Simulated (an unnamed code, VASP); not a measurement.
La2Ta: VASP beside the unnamed code

```
CELL_PARAMETERS angstrom
5.40650 0.00000 0.00000
-2.70325 4.68216 0.00000
0.00000 0.00000 3.30763
ATOMIC_POSITIONS crystal
La 0.00000 0.00000 0.50000
La 0.33333 0.66667 0.00000
Ta 0.66667 0.33333 0.50000
```

Change from the starting cell: species swapped into the In2Bi type (P-6m2, No. 187).

Alike in both runs: task relaxation of cell and atoms; functional PBE; k mesh 4 × 4 × 6; occupations gaussian, width 0.2 eV; no spin polarisation.

|  | VASP | unnamed code |
| --- | --- | --- |
| version | VASP 6.6.1 | unnamed code |
| potentials or method | VASP PAW PBE potentials, release 64 (La, Ta_pv) | scalar-relativistic, plane waves, PAW |
| plane-wave cutoff (eV) | 600 | 420 |
| valence electrons in the cell | 33 | 35 |

The unnamed code gave:

```
gap on the k mesh at the Fermi level, each at its own relaxed structure (eV)  : none
relaxed volume (Å³/atom)                                                      : 27.91
relaxed length of the cell vector where the two differ most in proportion (Å) : 3.308
```

**Question.** Which values does VASP return?

**Answer.** gap on the k mesh at the Fermi level, each at its own relaxed structure (eV): none; relaxed volume (Å³/atom): 28.09; relaxed length of the cell vector where the two differ most in proportion (Å): 3.327.

A gap of «none» marks a metal or a gap that the smearing closes. VASP's potentials hold 33 valence electrons a cell and the unnamed code's 35, so a difference there can come from the potentials and not from the codes.

Neither program's run includes spin-orbit coupling.

Cost of the runs:

|  | VASP | unnamed code |
| --- | --- | --- |
| wall time | not given | 7.7 s |
| run on | 1 core | 1 thread |
| processor | Intel Xeon Platinum 8488C (Sapphire Rapids) | Arm Neoverse V1 |
| launch command | `mpirun -np 1 vasp_std > vasp.out` | `dft run input.yaml --threads 1 --pin off --max-ram 2560MiB --backend cpu --events-out ev --progress --plain --runs-dir out` |

Each run was timed once on a host shared with other jobs, which can slow it. The unnamed code's time covers its whole relaxation, of 2 steps. The unnamed code was a development build. These times show the scale of the cost.
